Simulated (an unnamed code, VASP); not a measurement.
## Two plane-wave programs on Ga2O3

```
Ga O
1.0
     3.03958    1.75490    4.11261
    -3.03958    1.75490    4.11261
     0.00000   -3.50980    4.11261
Ga O
2 3
Cartesian
  0.0000 0.0000 4.0832
  0.0000 0.0000 8.2546
  0.0000 1.7549 4.1126
  -1.5198 -0.8775 4.1126
  1.5198 -0.8775 4.1126
```

Alike in both runs: functional PBE; k mesh 6 × 6 × 6; occupations gaussian, width 0.02 eV; no spin polarisation.

The unnamed code relaxed the structure, and its values are those at the end. VASP's run is a single point on that final structure, the one shown.

|  | VASP | unnamed code |
| --- | --- | --- |
| version | VASP 6.6.1 | unnamed code |
| potentials or method | VASP PAW PBE potentials, release 64 (Ga_d, O) | scalar-relativistic, plane waves, PAW |
| plane-wave cutoff (eV) | 520 | 420 |
| valence electrons in the cell | 44 | 44 |

```tsv
	VASP	unnamed code	unnamed code less VASP
gap on the k mesh at the Fermi level (eV)	2.00	2.01	+0.013
least direct gap on the mesh (eV)	2.01	2.02	+0.012
pressure (GPa)	-0.1	0.0	+0.11
```

With one functional, cell and mesh, what is left measures potentials, basis and numerics.

Cost of the runs:

|  | unnamed code | VASP |
| --- | --- | --- |
| wall time | 14 s | not given |
| run on | 1 thread | 1 core |
| processor | Intel Xeon Platinum 8259CL (Skylake/Cascade Lake) | Intel Xeon 8259CL |
| launch command | `dft run input.yaml --threads 1 --pin off --max-ram 2560MiB --backend cpu --events-out ev --progress --plain --runs-dir out` | `mpirun -np 1 vasp_std > vasp.out` |

Each run was timed once on a shared host, so it is rough. The unnamed code's time covers its whole relaxation, of 2 steps. The unnamed code was a development build. These times show the scale of the cost.
